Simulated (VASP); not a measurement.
Here is a VASP 6.6.1 calculation.

The input INCAR:

```
SYSTEM = Ir
ALGO = Normal
EDIFF = 1E-6
ENCUT = 560
GGA = PS
GGA_COMPAT = .False.
ISIF = 2
ISMEAR = 0
LASPH = .True.
LCHARG = .True.
LELF = .True.
LREAL = .False.
LVHAR = .True.
LWAVE = .False.
NBANDS = 14
NELM = 120
PREC = Accurate
SIGMA = 0.1
```

The input KPOINTS:

```
k-points
0
Gamma
  18 18 18
  0 0 0
```

The input POSCAR:

```
Ir
1.0
    0.0000000000      1.9150345144      1.9150345144
    1.9150345144      0.0000000000      1.9150345144
    1.9150345144      1.9150345144      0.0000000000
Ir
1
Direct
    0.0000000000      0.0000000000      0.0000000000
```

Potentials or basis: VASP PAW PBE potentials, release 64 (Ir_sv_GW).

The run is started by

```sh
$ cat potpaw_PBE.64/Ir_sv_GW/POTCAR > POTCAR
$ mpirun -np 1 vasp_std > vasp.out
```

**Question.** What does it give for the band gap on the k mesh?

**Answer.** Zero (an odd number of electrons rules out a gap without spin polarisation).

**Question.** Estimate the pressure.

**Answer.** -1.9 GPa.

Caveat: the PAW data sets were made with another functional, which shifts forces and pressure a little; spin-orbit coupling is left out, which moves the levels of the heavy elements.

Timing: the PBEsol single point behind this needed 22 s on one MPI rank of Intel Xeon Platinum 8488C (Sapphire Rapids). The host was shared, so the time is rough.
